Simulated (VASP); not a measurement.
# Li2Se (Fm-3m) in VASP: a series of runs

Li2Se is run at these levels: PBE+D4, PBE, PBE-based screened hybrid with 10 % exact exchange; tasks: single point.

Everything below comes from runs of VASP 6.6.1. Logs are shortened: lines on timing, memory, paths and dates and some standing lists are left out, and cuts for length are marked.

### 1 The cell of the first run

The structure is cubic, space group Fm-3m (No. 225). The conventional cell has a = 5.987 Å, b = 5.987 Å, c = 5.987 Å, α = 90.00°, β = 90.00°, γ = 90.00°. Within 3.4 Å of Se (site symmetry m-3m) lie 8 Li at 2.59 Å. Li (site symmetry -43m) has 4 Se at 2.59 Å and 6 Li at 2.99 Å within 3.4 Å.

### 2 Single point, PBE+D4

INCAR reads:

```
  PREC = Accurate
  ENCUT = 750
  EDIFF = 1E-6
  ISMEAR = 0
  SIGMA = 0.01
  LREAL = False
  LASPH = True
  NELM = 120
  ALGO = Normal
  ISIF = 2
  LWAVE = False
  LCHARG = True
  GGA = PE
  IVDW = 13
  LELF = True
  LVHAR = True
  NBANDS = 13
  GGA_COMPAT = False
```

KPOINTS reads:

```
regular mesh
0
Gamma
  6 6 6
```

POSCAR reads:

```
Li2Se
1.0
    0.0000000000      2.9935210614      2.9935210614
    2.9935210614      0.0000000000      2.9935210614
    2.9935210614      2.9935210614      0.0000000000
Se Li
1 2
Direct
    0.0000000000      0.0000000000      0.0000000000
    0.2500000000      0.2500000000      0.2500000000
    0.7500000000      0.7500000000      0.7500000000
```

Potentials or basis: VASP PAW PBE potentials, release 64 (Se, Li_sv).

Started as:

```bash
> cat potpaw_PBE.64/Se/POTCAR potpaw_PBE.64/Li_sv/POTCAR > POTCAR
> mpirun -np 1 vasp_std > vasp.out
```

OUTCAR:

```text
PREC = Accurate
   ENCUT = 750
   EDIFF = 1E-6
   ISMEAR = 0
   LREAL = False
   LASPH = True
   NELM = 120
   ISIF = 2
   GGA = PE
   IVDW = 13

 ion  position               nearest neighbor table
   1  0.000  0.000  0.000-   2 2.59   3 2.59   3 2.59   3 2.59   3 2.59   2 2.59   2 2.59   2 2.59

   2  0.250  0.250  0.250-   1 2.59   1 2.59   1 2.59   1 2.59
   3  0.750  0.750  0.750-   1 2.59   1 2.59   1 2.59   1 2.59

  LATTYP: Found a face centered cubic cell.
 ALAT       =     5.9870421228

  Lattice vectors:

 A1 = (   0.0000000000,   2.9935210614,   2.9935210614)
 A2 = (   2.9935210614,   0.0000000000,   2.9935210614)
 A3 = (   2.9935210614,   2.9935210614,   0.0000000000)

Analysis of symmetry for initial positions (statically):
=====================================================================
 Subroutine PRICEL returns:
 Original cell was already a primitive cell.

 Routine SETGRP: Setting up the symmetry group for a
 face centered cubic supercell.

 Subroutine GETGRP returns: Found 48 space group operations
 (whereof 48 operations were pure point group operations)
 out of a pool of 48 trial point group operations.

The static configuration has the point symmetry O_h .

Analysis of symmetry for dynamics (positions and initial velocities):
=====================================================================
 Subroutine PRICEL returns:
 Original cell was already a primitive cell.

 Routine SETGRP: Setting up the symmetry group for a
 face centered cubic supercell.

 Subroutine GETGRP returns: Found 48 space group operations
 (whereof 48 operations were pure point group operations)
 out of a pool of 48 trial point group operations.

The dynamic configuration has the point symmetry O_h .

 Subroutine INISYM returns: Found 48 space group operations
 (whereof 48 operations are pure point group operations),
 and found     1 'primitive' translations

----------------------------------------------------------------------------------------

                                     Primitive cell

  volume of cell :      53.6509

  direct lattice vectors                    reciprocal lattice vectors
     0.000000000  2.993521061  2.993521061    -0.167027387  0.167027387  0.167027387
     2.993521061  0.000000000  2.993521061     0.167027387 -0.167027387  0.167027387
     2.993521061  2.993521061  0.000000000     0.167027387  0.167027387 -0.167027387

  length of vectors
     4.233478084  4.233478084  4.233478084     0.289299920  0.289299920  0.289299920

  position of ions in fractional coordinates (direct lattice)
     0.000000000  0.000000000  0.000000000
     0.250000000  0.250000000  0.250000000
     0.750000000  0.750000000  0.750000000

  ion indices of the primitive-cell ions
   primitive index   ion index
                 1           1
                 2           2
                 3           3

----------------------------------------------------------------------------------------

 KPOINTS: regular mesh

Automatic generation of k-mesh.
 Grid dimensions read from file:
 generate k-points for:    6    6    6

 Generating k-lattice:

  Cartesian coordinates                     Fractional coordinates (reciprocal lattice)
    -0.027837898  0.027837898  0.027837898     0.166666667  0.000000000  0.000000000
     0.027837898 -0.027837898  0.027837898     0.000000000  0.166666667  0.000000000
     0.027837898  0.027837898 -0.027837898     0.000000000  0.000000000  0.166666667

  Length of vectors
     0.048216653  0.048216653  0.048216653

  Shift w.r.t. Gamma in fractional coordinates (k-lattice)
     0.000000000  0.000000000  0.000000000

 Subroutine IBZKPT returns following result:
 ===========================================

 Found     16 irreducible k-points:

 Following reciprocal coordinates:
            Coordinates               Weight
  0.000000  0.000000  0.000000      1.000000
  0.166667  0.000000  0.000000      8.000000
  0.333333  0.000000  0.000000      8.000000
  0.500000  0.000000  0.000000      4.000000
  0.166667  0.166667  0.000000      6.000000
  0.333333  0.166667  0.000000     24.000000
[... 8 lines left out ...]
 -0.333333  0.333333  0.166667     24.000000
 -0.333333  0.500000  0.166667     12.000000
   k-points           NKPTS =     16   k-points in BZ     NKDIM =     16   number of bands    NBANDS=     13
   number of dos      NEDOS =    301   number of ions     NIONS =      3
   total plane-waves  NPLWV =  64000
   dimension x,y,z NGX =    40 NGY =   40 NGZ =   40
   dimension x,y,z NGXF=    80 NGYF=   80 NGZF=   80
   ions per type =               1   2
   NGX,Y,Z   is equivalent  to a cutoff of  15.71, 15.71, 15.71 a.u.
   NGXF,Y,Z  is equivalent  to a cutoff of  31.42, 31.42, 31.42 a.u.
 SYSTEM =  unknown system
   PREC   = accura    normal or accurate (medium, high low for compatibility)
   ISTART =      0    job   : 0-new  1-cont  2-samecut
   ICHARG =      2    charge: 1-file 2-atom 10-const
   ISPIN  =      1    spin polarized calculation?
   LNONCOLLINEAR =      F non collinear calculations
   LSORBIT =      F    spin-orbit coupling
   LASPH  =      T    aspherical Exc in radial PAW
   ENCUT  =  750.0 eV  55.12 Ry    7.42 a.u.   9.45  9.45  9.45*2*pi/ulx,y,z
   NELM   =    120;   NELMIN=  2; NELMDL= -5     # of ELM steps
   EDIFF  = 0.1E-05   stopping-criterion for ELM
   LREAL  =      F    real-space projection
   EDIFFG = 0.1E-04   stopping-criterion for IOM
   NSW    =      0    number of steps for IOM
   IBRION =     -1    ionic relax: 0-MD 1-quasi-New 2-CG
   NFREE  =      0    steps in history (QN), initial steepest desc. (CG)
   ISIF   =      2    stress and relaxation
   ISYM   =      2    0-nonsym 1-usesym 2-fastsym
   POTIM  = 0.5000    time-step for ionic-motion
   TEBEG  =    0.0;   TEEND  =   0.0 temperature during run
   PSTRESS=    0.0 pullay stress
   NELECT =      12.0000    total number of electrons
   NUPDOWN=      -1.0000    fix difference up-down
   EMIN   =  10.00;   EMAX   =-10.00  energy-range for DOS
   EFERMI =   0.00;   METHOD = LEGACY
   ISMEAR =     0;   SIGMA  =   0.01  broadening in eV -4-tet -1-fermi 0-gaus
   EFERMI_NEDOS =   21; number of points for ismear=-14 and -15
   IALGO  =     38    algorithm
   IMIX   =      4    mixing-type and parameters
     AMIX     =   0.40;   BMIX     =  1.00
     AMIX_MAG =   1.60;   BMIX_MAG =  1.00
  volume/ion in A,a.u.               =      17.88       120.68
  Fermi-wavevector in a.u.,A,eV,Ry     =   0.993748  1.877911 13.436230  0.987535
  Thomas-Fermi vector in A             =   2.125651
   LORBIT       =      0    0 simple, 1 ext, 2 COOP (PROOUT), +10 PAW based schemes
   GGA     = PE    functional components
   LHFCALC =     F    Hartree Fock is set to
   AEXX    =    0.0000 exact exchange contribution
   IVDW    =    13    specifies the selected vdW correction
   LEPSILON=     F    determine dielectric tensor
   LRPA    =     F    only Hartree local field effects (RPA)
 non-spin polarized calculation
 Gauss-broadening in eV      SIGMA  =   0.01
  energy-cutoff  :      750.00
  volume of cell :       53.65
 maximum number of plane-waves:      2529
 NGX is ok and might be reduce to    40

 number of electron      12.0000003 magnetization

 Free energy of the ion-electron system (eV)
  ---------------------------------------------------
  ext. energy  EPLUGINS =         0.00000000
  ---------------------------------------------------
  free energy    TOTEN  =       -11.13001241 eV

  energy without entropy =      -11.13001241  energy(sigma->0) =      -11.13001241

 E-fermi :   1.2458     XC(G=0):  -8.2947

 val. band max:        1.0468352744   @ k =   0.0000   0.0000   0.0000
 cond. band min:       4.0143959701   @ k =   0.5000   0.5000   0.0000
 fundamental gap:      2.9675606957
 Fermi energy:         1.2458150659

 k-point     1 :       0.0000    0.0000    0.0000
  band No.  band energies     occupation
      1     -43.6507      2.00000
      2     -43.6260      2.00000
      3     -10.3661      2.00000
      4       1.0468      2.00000
      5       1.0468      2.00000
      6       1.0468      2.00000
      7       4.4679      0.00000
      8       6.6708      0.00000
      9       6.6708      0.00000
     10       6.6708      0.00000
     11      11.6539      0.00000
     12      11.6539      0.00000
     13      12.0019      0.00000

 k-point     2 :       0.1667    0.0000    0.0000
  band No.  band energies     occupation
      1     -43.6489      2.00000
      2     -43.6276      2.00000
      3     -10.2809      2.00000
      4       0.0159      2.00000
      5       0.8914      2.00000
      6       0.8914      2.00000
      7       5.1961      0.00000
      8       7.0357      0.00000
      9       7.0357      0.00000
     10       7.3152      0.00000
     11      10.1880      0.00000
     12      10.1880      0.00000
     13      12.1904      0.00000

 k-point     3 :       0.3333    0.0000    0.0000
  band No.  band energies     occupation
      1     -43.6442      2.00000
      2     -43.6319      2.00000
      3     -10.0961      2.00000
      4      -1.3427      2.00000
      5       0.6284      2.00000
      6       0.6284      2.00000
      7       5.9135      0.00000
      8       7.1790      0.00000
      9       7.1790      0.00000
     10       8.5323      0.00000
     11      10.6585      0.00000
     12      10.6585      0.00000
     13      12.8591      0.00000
[... 177 lines left out ...]
 k-point    15 :      -0.3333    0.3333    0.1667
  band No.  band energies     occupation
      1     -43.6378      2.00000
      2     -43.6378      2.00000
      3      -9.9062      2.00000
      4      -1.3714      2.00000
      5      -0.5884      2.00000
      6      -0.1699      2.00000
      7       6.3141      0.00000
      8       7.0925      0.00000
      9       9.3223      0.00000
     10       9.7972      0.00000
     11       9.9352      0.00000
     12      11.9506      0.00000
     13      13.6657      0.00000

 k-point    16 :      -0.3333    0.5000    0.1667
  band No.  band energies     occupation
      1     -43.6398      2.00000
      2     -43.6357      2.00000
      3      -9.8773      2.00000
      4      -1.0698      2.00000
      5      -0.6562      2.00000
      6      -0.6531      2.00000
      7       5.3031      0.00000
      8       8.1162      0.00000
      9       8.6304      0.00000
     10      10.3388      0.00000
     11      11.7762      0.00000
     12      12.6492      0.00000
     13      13.0217      0.00000

------------------------ aborting loop because EDIFF is reached ----------------------------------------

  DFT-D4 for vdW energy calculation

  Edisp (eV):   -0.34909

  FORCE on cell =-STRESS in cart. coord.  units (eV):
  Direction    XX          YY          ZZ          XY          YZ          ZX
  --------------------------------------------------------------------------------------
  -------------------------------------------------------------------------------------
  Total      -0.31552    -0.31552    -0.31552     0.00000     0.00000     0.00000
  in kB      -9.42240    -9.42240    -9.42240     0.00000     0.00000     0.00000
  external pressure =       -9.42 kB  Pullay stress =        0.00 kB

 VOLUME and BASIS-vectors are now :
 -----------------------------------------------------------------------------
  energy-cutoff  :      750.00
  volume of cell :       53.65
      direct lattice vectors                 reciprocal lattice vectors
     0.000000000  2.993521061  2.993521061    -0.167027387  0.167027387  0.167027387
     2.993521061  0.000000000  2.993521061     0.167027387 -0.167027387  0.167027387
     2.993521061  2.993521061  0.000000000     0.167027387  0.167027387 -0.167027387

 POSITION                                       TOTAL-FORCE (eV/Angst)
 -----------------------------------------------------------------------------------
      0.00000      0.00000      0.00000         0.000000     -0.000000      0.000000
      1.49676      1.49676      1.49676        -0.000000     -0.000000     -0.000000
      4.49028      4.49028      4.49028         0.000000      0.000000      0.000000
 -----------------------------------------------------------------------------------
    total drift:                                0.000000     -0.000000      0.000000

  FREE ENERGIE OF THE ION-ELECTRON SYSTEM (eV)
  ---------------------------------------------------
  free  energy   TOTEN  =       -11.4791022135 eV

  energy  without entropy=      -11.4791022135  energy(sigma->0) =      -11.47910221
```

It took 49 s on 1 thread of Intel Xeon 8259CL, shared host; peak memory 0.24 GiB.

Results:

```yaml
Free_energy: -11.4791 eV
Pressure: -0.9 GPa
Band_gap_on_the_k_mesh: 2.97 eV (least direct gap 3.42 eV)
Dispersion_energy_per_atom: -0.116 eV
```

Levels at points of the mesh, in eV from the valence-band top:
| k point | band 4 | band 5 | band 6 | band 7 | band 8 | band 9 |
| --- | --- | --- | --- | --- | --- | --- |
| (0.00, 0.00, 0.00) | 0.00 | 0.00 | 0.00 | 3.42 | 5.62 | 5.62 |
| (0.50, 0.00, 0.00) | -2.93 | -0.53 | -0.53 | 5.14 | 5.96 | 5.96 |
| (0.50, 0.50, 0.00) | -2.30 | -1.45 | -1.45 | 2.97 | 6.19 | 10.37 |

Caveat: the structure was generated, so it needn't be the stable form of Li2Se. A k mesh can miss the band edges.

### 3 Single point, PBE

INCAR reads:

```
PREC     = Accurate       # precision mode
ENCUT    = 750            # plane-wave cutoff, eV
EDIFF    = 1E-6           # SCF threshold, eV
ISMEAR   = 1              # smearing method
SIGMA    = 0.2            # smearing width, eV
LREAL    = False          # projectors in reciprocal space
LASPH    = True           # aspherical terms in the spheres
NELM     = 120            # most SCF steps
ALGO     = Normal         # electronic algorithm
ISIF     = 2              # what is computed and relaxed
LWAVE    = False          # write WAVECAR
LCHARG   = False          # write CHGCAR
GGA      = PE             # functional
NBANDS   = 13             # bands
GGA_COMPAT= False
```

KPOINTS is that of step 2.

POSCAR is that of step 2.

Potentials or basis: VASP PAW PBE potentials, release 64 (Se, Li_sv).

Started as:

```bash
> cat potpaw_PBE.64/Se/POTCAR potpaw_PBE.64/Li_sv/POTCAR > POTCAR
> mpirun -np 1 vasp_std > vasp.out
```

It took 45 s on 1 thread of Intel Xeon 8259CL, shared host; peak memory 0.24 GiB.

The run converged. Its results:

```yaml
Free_energy: -11.1291 eV
Pressure: 0.3 GPa
Band_gap_on_the_k_mesh: 2.97 eV (least direct gap 3.42 eV)
```

Levels at points of the mesh, in eV from the valence-band top:
```
           k point  band 3  band 4  band 5  band 6  band 7  band 8  band 9  band 10
(0.00, 0.00, 0.00)  -11.41    0.00    0.00    0.00    3.42    5.62    5.62     5.62
(0.50, 0.00, 0.00)  -11.04   -2.93   -0.53   -0.53    5.14    5.96    5.96     7.98
(0.50, 0.50, 0.00)  -10.93   -2.30   -1.45   -1.45    2.97    6.19   10.37    10.37
```

Caveat: the structure was generated, so it needn't be the stable form of Li2Se. A k mesh can miss the band edges.

### 4 Single point, PBE-based screened hybrid with 10 % exact exchange

POSCAR is that of step 3.

INCAR.step1 reads:

```
SYSTEM = Li2Se
PREC = Accurate
ENCUT = 650
EDIFF = 1E-5
ISMEAR = 0
SIGMA = 0.01
LREAL = .False.
LASPH = .True.
NELM = 120
ALGO = Normal
ISIF = 2
LWAVE = .True.
LCHARG = .False.
GGA = PE
NBANDS = 13
GGA_COMPAT = .False.
```

INCAR.step2 reads:

```
SYSTEM = Li2Se
PREC = Accurate
ENCUT = 650
EDIFF = 1E-6
ISMEAR = 0
SIGMA = 0.01
LREAL = .False.
LASPH = .True.
NELM = 120
ALGO = Normal
ISIF = 2
LWAVE = .False.
LCHARG = .False.
GGA = PE
LHFCALC = .True.
AEXX = 0.1
HFSCREEN = 0.5
PRECFOCK = Normal
ISTART = 1
NBANDS = 13
GGA_COMPAT = .False.
```

KPOINTS reads:

```
Automatic mesh
0
Gamma
  4 4 4
  0 0 0
```

Started as:

```bash
> cat potpaw_PBE.64/Se/POTCAR potpaw_PBE.64/Li_sv/POTCAR > POTCAR
> cp INCAR.step1 INCAR
> mpirun -np 1 vasp_std > vasp.out
> cp INCAR.step2 INCAR
> mpirun -np 1 vasp_std > vasp.out
```

Wall time 8.1 min (1 thread of Intel Xeon 8259CL, shared host); peak memory 0.32 GiB.

The run converged. Its results:

- Free energy: -11.4014 eV
- Pressure: 0.1 GPa
- Band gap on the k mesh: 3.13 eV (least direct gap 3.62 eV)

Levels at points of the mesh, in eV from the valence-band top:
| k point | band 2 | band 3 | band 4 | band 5 | band 6 | band 7 | band 8 | band 9 | band 10 | band 11 |
| --- | --- | --- | --- | --- | --- | --- | --- | --- | --- | --- |
| (0.00, 0.00, 0.00) | -45.80 | -11.72 | 0.00 | 0.00 | 0.00 | 3.62 | 5.82 | 5.82 | 5.82 | 10.83 |
| (0.50, 0.00, 0.00) | -45.81 | -11.33 | -2.97 | -0.54 | -0.54 | 5.35 | 6.15 | 6.15 | 8.19 | 11.81 |
| (0.50, 0.50, 0.00) | -45.80 | -11.22 | -2.34 | -1.47 | -1.47 | 3.13 | 6.38 | 10.64 | 10.64 | 11.78 |

Caveat: the k points lie up to 0.45 Å⁻¹ apart; the structure was generated, so it needn't be the stable form of Li2Se; the PAW data sets were made with another functional, which shifts forces and pressure a little.

### 5 Overview

```csv
level,k mesh,cutoff (eV),smearing,grid for exact exchange (PRECFOCK),share of exact exchange,screening parameter,gap on the mesh (eV),pressure (GPa)
PBE+D4,6 × 6 × 6,750,gaussian 0.01 eV,-,-,-,2.97,-0.9
PBE,6 × 6 × 6,750,methfessel-paxton 0.2 eV,-,-,-,2.97,0.3
PBE-based screened hybrid with 10 % exact exchange,4 × 4 × 4,650,gaussian 0.01 eV,Normal,0.1,0.5 1/Å,3.13,0.1
```

Alike in all rows: task single point; potentials or basis VASP PAW PBE potentials, release 64 (Se, Li_sv); no spin polarisation; cell as given.

Caveats: some runs use coarse meshes; the structure was generated, so it needn't be the stable form of Li2Se; the PAW data sets were made with another functional, which shifts forces and pressure a little (at least some runs).

Total energies depend on the potentials used, so only differences within one code and one set of settings carry meaning.
